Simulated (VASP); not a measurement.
# Ir (Fm-3m) in VASP: relaxation of cell and atoms with LDA

Aim: the relaxation of cell and atoms of Ir with LDA.

All numbers are computed with VASP 6.6.1; they aren't measurements. Logs are shortened: lines on timing, memory, paths and dates and some standing lists are left out, and cuts for length are marked.

## (1) The cell of the first run

Symmetry: Fm-3m, No. 225, cubic system. The conventional cell has a = 3.831 Å, b = 3.831 Å, c = 3.831 Å, α = 90.00°, β = 90.00°, γ = 90.00°. Ir (site symmetry m-3m) has 12 Ir at 2.71 Å within 3.6 Å.

## (2) Relaxation of cell and atoms, LDA

Contents of INCAR:

```
  PREC = Accurate
  ENCUT = 500
  EDIFF = 1E-7
  ISMEAR = 1
  SIGMA = 0.1
  LREAL = F
  LASPH = T
  NELM = 120
  ALGO = Normal
  ISIF = 3
  LWAVE = F
  LCHARG = F
  GGA = CA
  IBRION = 2
  NSW = 80
  EDIFFG = -0.01
  GGA_COMPAT = F
  NELMIN = 4
```

Contents of KPOINTS:

```
regular mesh
0
Gamma
  15 15 15
```

Contents of POSCAR:

```
Ir
1.0
    0.0000000000      1.9156000000      1.9156000000
    1.9156000000      0.0000000000      1.9156000000
    1.9156000000      1.9156000000      0.0000000000
Ir
1
Direct
    0.0000000000      0.0000000000      0.0000000000
```

Potentials or basis: VASP PAW LDA potentials, release 64 (Ir).

Command:

```console
$ cat potpaw_LDA.64/Ir/POTCAR > POTCAR
$ mpirun -np 1 vasp_std > vasp.out
```

OUTCAR:

```text
PREC = Accurate
   ENCUT = 500
   EDIFF = 1E-7
   ISMEAR = 1
   LREAL = F
   LASPH = T
   NELM = 120
   ISIF = 3
   GGA = CA
   IBRION = 2
   NSW = 80
   EDIFFG = -0.01
   NELMIN = 4

 ion  position               nearest neighbor table
   1  0.000  0.000  0.000-

  LATTYP: Found a face centered cubic cell.
 ALAT       =     3.8312000000

  Lattice vectors:

 A1 = (   0.0000000000,   1.9156000000,   1.9156000000)
 A2 = (   1.9156000000,   0.0000000000,   1.9156000000)
 A3 = (   1.9156000000,   1.9156000000,   0.0000000000)

Analysis of symmetry for initial positions (statically):
=====================================================================
 Subroutine PRICEL returns:
 Original cell was already a primitive cell.

 Routine SETGRP: Setting up the symmetry group for a
 face centered cubic supercell.

 Subroutine GETGRP returns: Found 48 space group operations
 (whereof 48 operations were pure point group operations)
 out of a pool of 48 trial point group operations.

The static configuration has the point symmetry O_h .

Analysis of symmetry for dynamics (positions and initial velocities):
=====================================================================
 Subroutine PRICEL returns:
 Original cell was already a primitive cell.

 Routine SETGRP: Setting up the symmetry group for a
 face centered cubic supercell.

 Subroutine GETGRP returns: Found 48 space group operations
 (whereof 48 operations were pure point group operations)
 out of a pool of 48 trial point group operations.

The dynamic configuration has the point symmetry O_h .

 Subroutine INISYM returns: Found 48 space group operations
 (whereof 48 operations are pure point group operations),
 and found     1 'primitive' translations

----------------------------------------------------------------------------------------

                                     Primitive cell

  volume of cell :      14.0587

  direct lattice vectors                    reciprocal lattice vectors
     0.000000000  1.915600000  1.915600000    -0.261014826  0.261014826  0.261014826
     1.915600000  0.000000000  1.915600000     0.261014826 -0.261014826  0.261014826
     1.915600000  1.915600000  0.000000000     0.261014826  0.261014826 -0.261014826

  length of vectors
     2.709067500  2.709067500  2.709067500     0.452090940  0.452090940  0.452090940

  position of ions in fractional coordinates (direct lattice)
[... 91 lines left out ...]
   EFERMI =   0.00;   METHOD = LEGACY
   ISMEAR =     1;   SIGMA  =   0.10  broadening in eV -4-tet -1-fermi 0-gaus
   EFERMI_NEDOS =   21; number of points for ismear=-14 and -15
   IALGO  =     38    algorithm
   IMIX   =      4    mixing-type and parameters
     AMIX     =   0.40;   BMIX     =  1.00
     AMIX_MAG =   1.60;   BMIX_MAG =  1.00
  volume/ion in A,a.u.               =      14.06        94.87
  Fermi-wavevector in a.u.,A,eV,Ry     =   1.410937  2.666284 27.085691  1.990742
  Thomas-Fermi vector in A             =   2.532839
   LORBIT       =      0    0 simple, 1 ext, 2 COOP (PROOUT), +10 PAW based schemes
   GGA     = CA    functional components
   LHFCALC =     F    Hartree Fock is set to
   AEXX    =    0.0000 exact exchange contribution
   IVDW    =     0    specifies the selected vdW correction
   LEPSILON=     F    determine dielectric tensor
   LRPA    =     F    only Hartree local field effects (RPA)
 conjugate gradient relaxation of ions
 non-spin polarized calculation
 Methfessel and Paxton  Order N= 1 SIGMA  =   0.10
  energy-cutoff  :      500.00
  volume of cell :       14.06
 maximum number of plane-waves:       366
   NGX =  9   NGY =  9   NGZ =  9

--------------------------------------- Ionic step        1  -------------------------------------------

 number of electron       9.0000000 magnetization

 Free energy of the ion-electron system (eV)
  ---------------------------------------------------
  ext. energy  EPLUGINS =         0.00000000
  ---------------------------------------------------
  free energy    TOTEN  =       -10.32913757 eV

  energy without entropy =      -10.32883690  energy(sigma->0) =      -10.32903735

------------------------ aborting loop because EDIFF is reached ----------------------------------------

  FORCE on cell =-STRESS in cart. coord.  units (eV):
  Direction    XX          YY          ZZ          XY          YZ          ZX
  --------------------------------------------------------------------------------------
  -------------------------------------------------------------------------------------
  Total       -0.3462157     -0.3462157     -0.3462157      0.0000000     -0.0000000      0.0000000
  in kB      -39.4559792    -39.4559792    -39.4559792      0.0000000     -0.0000000      0.0000000
  external PRESSURE =     -39.4559792 kB  Pullay stress =       0.0000000 kB
[... 57 lines left out ...]
--------------------------------------- Ionic step        3  -------------------------------------------

 number of electron       9.0000001 magnetization

 Free energy of the ion-electron system (eV)
  ---------------------------------------------------
  ext. energy  EPLUGINS =         0.00000000
  ---------------------------------------------------
  free energy    TOTEN  =       -10.33087133 eV

  energy without entropy =      -10.33056676  energy(sigma->0) =      -10.33076981

 E-fermi :  10.6648     XC(G=0): -14.2328

 val. band max:       10.6429005038   @ k =  -0.3333   0.2667   0.0667
 cond. band min:      10.6706759830   @ k =  -0.3333   0.2000   0.0667
 fundamental gap:      0.0277754792
 Fermi energy:        10.6647601934

 k-point     1 :       0.0000    0.0000    0.0000
  band No.  band energies     occupation
      1      -0.6836      2.00000
      2       6.5792      2.00000
      3       6.5792      2.00000
      4       6.5792      2.00000
      5       9.3762      2.00000
      6       9.3762      2.00000
      7      24.9062      0.00000
      8      30.5419      0.00000
[... 243 lines left out ...]
 k-point    24 :       0.2000    0.1333    0.0000
  band No.  band energies     occupation
      1       0.9945      2.00000
      2       5.5039      2.00000
      3       7.3874      2.00000
      4       7.4855      2.00000
      5       8.3207      2.00000
      6       9.8559      2.00000
      7      27.6791      0.00000
      8      27.7942      0.00000

 [... further k-points ...]

------------------------ aborting loop because EDIFF is reached ----------------------------------------

  FORCE on cell =-STRESS in cart. coord.  units (eV):
  Direction    XX          YY          ZZ          XY          YZ          ZX
  --------------------------------------------------------------------------------------
  -------------------------------------------------------------------------------------
  Total       -0.0065974     -0.0065974     -0.0065974      0.0000000     -0.0000000      0.0000000
  in kB       -0.7592585     -0.7592585     -0.7592585      0.0000000     -0.0000000      0.0000000
  external PRESSURE =      -0.7592585 kB  Pullay stress =       0.0000000 kB
[... 16 lines left out ...]
  FREE ENERGIE OF THE ION-ELECTRON SYSTEM (eV)
  ---------------------------------------------------
  free  energy   TOTEN  =       -10.3308713312 eV

  energy  without entropy=      -10.3305667577  energy(sigma->0) =      -10.33076981

 reached required accuracy - stopping structural energy minimisation
```

OSZICAR:

```text
N       E                     dE             d eps       ncg     rms          rms(c)
DAV:   1     0.412025955590E+02    0.41203E+02   -0.43926E+03  1952   0.997E+02
DAV:   2    -0.102731089973E+02   -0.51476E+02   -0.48610E+02  1928   0.202E+02
[... 21 lines left out ...]
DAV:   1    -0.104103758195E+02   -0.10973E+00   -0.32043E+00  2080   0.309E+01    0.275E+00
DAV:   2    -0.103387271801E+02    0.71649E-01   -0.18830E-01  2144   0.617E+00    0.116E+00
DAV:   3    -0.103308894678E+02    0.78377E-02   -0.34858E-02  2408   0.245E+00    0.340E-01
DAV:   4    -0.103308437281E+02    0.45740E-04   -0.51963E-04  2528   0.226E-01    0.803E-02
DAV:   5    -0.103308672921E+02   -0.23564E-04   -0.41190E-05  2720   0.549E-02    0.119E-02
DAV:   6    -0.103308713292E+02   -0.40371E-05   -0.16599E-06  2536   0.829E-03    0.598E-04
DAV:   7    -0.103308713312E+02   -0.19940E-08   -0.16719E-08  1448   0.150E-03
   3 F= -.10330871E+02 E0= -.10330770E+02  d E =-.173376E-02
```

Run time: 24 s. Hardware: 1 thread of Intel Xeon (Emerald Rapids), shared host; peak memory 0.14 GiB.

What came out:

* Free energy: -10.3309 eV
* Relaxed volume: 13.92 Å³/atom
* Relaxed cell: a = 2.700 Å, b = 2.700 Å, c = 2.700 Å, α = 60.00°, β = 60.00°, γ = 60.00°
* Space group after relaxing (to 0.1 Å): Fm-3m (No. 225)
* Energy gained by relaxing: 1.7 meV/atom
* Ionic steps: 3
* Pressure after relaxing: -0.1 GPa
* Band gap on the k mesh: zero (an odd number of electrons rules out a gap without spin polarisation)

Step by step:
| step | energy change (eV) | largest force (eV/Å) | pressure (GPa) | volume (Å³) |
| --- | --- | --- | --- | --- |
| 1 | 0.0000 | 0.0000 | -3.95 | 14.06 |
| 2 | 0.0285 | 0.0000 | 18.24 | 13.37 |
| 3 | -0.0017 | 0.0000 | -0.08 | 13.92 |

Final structure:
```xyz
1
Lattice="0.0000 1.9094 1.9094 1.9094 0.0000 1.9094 1.9094 1.9094 0.0000" Properties=species:S:1:pos:R:3 pbc="T T T"
Ir    0.0000    0.0000    0.0000
```

Levels at points of the mesh, in eV from the Fermi level:
```csv
k point,band 1,band 2,band 3,band 4,band 5,band 6,band 7,band 8
"(0.00, 0.00, 0.00)",-11.35,-4.09,-4.09,-4.09,-1.29,-1.29,14.24,19.88
```

Caveat: spin-orbit coupling is left out, which moves the levels of the heavy elements. Zero-point motion and thermal expansion aren't in these numbers.

The gap in the log of VASP goes by the Fermi energy; the results here count the filled bands.